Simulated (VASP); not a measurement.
Here is a VASP 6.6.1 calculation.

Contents of INCAR:

```
PREC     = Accurate       # precision mode
ENCUT    = 520            # plane-wave cutoff, eV
EDIFF    = 1E-7           # SCF threshold, eV
ISMEAR   = -1             # smearing method
SIGMA    = 0.08           # smearing width, eV
LREAL    = F              # projectors in reciprocal space
LASPH    = T              # aspherical terms in the spheres
NELM     = 100            # most SCF steps
ALGO     = Normal         # electronic algorithm
ISIF     = 2              # what is computed and relaxed
LWAVE    = F              # write WAVECAR
LCHARG   = F              # write CHGCAR
NBANDS   = 14             # bands
```

KPOINTS

```
Automatic mesh
0
Gamma
  10 10 10
```

File POSCAR:

```
Na
1.0
    0.0000000000      2.6812078519      2.6812078519
    2.6812078519      0.0000000000      2.6812078519
    2.6812078519      2.6812078519      0.0000000000
Na
2
Direct
   -0.1250000000     -0.1250000000     -0.1250000000
    0.1250000000      0.1250000000      0.1250000000
```

Potentials or basis: VASP PAW LDA potentials, release 64 (Na_pv).

The run is started by

```console
$ cat potpaw_LDA.64/Na_pv/POTCAR > POTCAR
$ mpirun -np 1 vasp_std > vasp.out
```

Task: Predict the band gap on the k mesh.

Result: Zero (bands 7 and 8 overlap by 1.39 eV).

Task: What does it give for the pressure?

Result: 16.4 GPa.

Caveat: the cell stands under pressure.

The LDA single point behind this (2 atoms in its input) needed 15 s on one MPI rank of Intel Xeon Platinum 8275CL (Skylake/Cascade Lake). The host was shared with other jobs, which can slow a run.
